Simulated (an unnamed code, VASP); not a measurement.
GdN: VASP beside the unnamed code

```
Gd N
1.0
     0.00000    2.45860    2.45860
     2.45860    0.00000    2.45860
     2.45860    2.45860    0.00000
Gd N
1 1
Direct
  0.00000 0.00000 0.00000
  0.50000 0.50000 0.50000
```

Alike in both runs: task single point; functional PBE; k mesh 12 × 12 × 12; occupations gaussian, width 0.05 eV; collinear spin.

|  | VASP | unnamed code |
| --- | --- | --- |
| version | VASP 6.6.1 | unnamed code |
| potentials or method | VASP PAW PBE potentials, release 64 (Gd, N) | scalar-relativistic, plane waves, PAW |
| plane-wave cutoff (eV) | 520 | 420 |
| valence electrons in the cell | 23 | 23 |

VASP gave:

* gap on the k mesh at the Fermi level (eV): none
* pressure (GPa): 6.6
* net moment per atom (μB): 3.50
* size of the moment on the site where the two differ most (μB): 6.80

Problem. What did the unnamed code give for the same quantities?

Solution. gap on the k mesh at the Fermi level (eV): none; pressure (GPa): 6.4; net moment per atom (μB): 3.50; size of the moment on the site where the two differ most (μB): 6.85.

Site moments also hang on the region over which each program counts them. A gap of «none» marks a metal or a gap that the smearing closes.

Neither program's run includes spin-orbit coupling.

Cost of the runs:

- unnamed code: 6.3 s of wall time on 1 thread of an Intel Xeon Platinum 8488C (Sapphire Rapids), started by `dft run input.yaml --threads 1 --pin off --max-ram 2560MiB --backend cpu --events-out ev --progress --plain --runs-dir out`.

Each time is that of a single run on a host shared with other jobs, which can slow it. A time includes anything else that the run computed. The unnamed code was a development build.
